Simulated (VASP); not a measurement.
A run of VASP 6.6.1:

File INCAR:

```
  PREC = Accurate
  ENCUT = 400
  EDIFF = 1E-8
  ISMEAR = -1
  SIGMA = 0.05
  LREAL = False
  LASPH = True
  NELM = 200
  ALGO = Normal
  ISIF = 2
  LWAVE = False
  LCHARG = False
  GGA = PS
  LEFG = True
  NBANDS = 34
  GGA_COMPAT = False
  LMAXMIX = 6
```

Contents of KPOINTS:

```
regular mesh
0
Gamma
  7 7 7
```

File POSCAR:

```
LaPb3
1.0
    4.9060000000     -0.0245300000     -0.0245300000
   -0.0245300000      4.9060000000     -0.0245300000
   -0.0245300000     -0.0245300000      4.9060000000
La Pb
1 3
Direct
    0.0000000000      0.0000000000      0.0000000000
    0.0000000000      0.5000000000      0.5000000000
    0.5000000000      0.0000000000      0.5000000000
    0.5000000000      0.5000000000      0.0000000000
```

Potentials or basis: VASP PAW PBE potentials, release 64 (La, Pb_d).

Run with:

```console
$ cat potpaw_PBE.64/La/POTCAR potpaw_PBE.64/Pb_d/POTCAR > POTCAR
$ mpirun -np 1 vasp_std > vasp.out
```

Hardware: 1 thread of Intel Xeon 8481C, on a shared host.

Q: Estimate the wall time of this run.

A: Wall time 2.4 min on 1 thread of Intel Xeon 8481C, on a shared host, peak memory 0.25 GiB. Counts: scf iterations 20, k points 44.
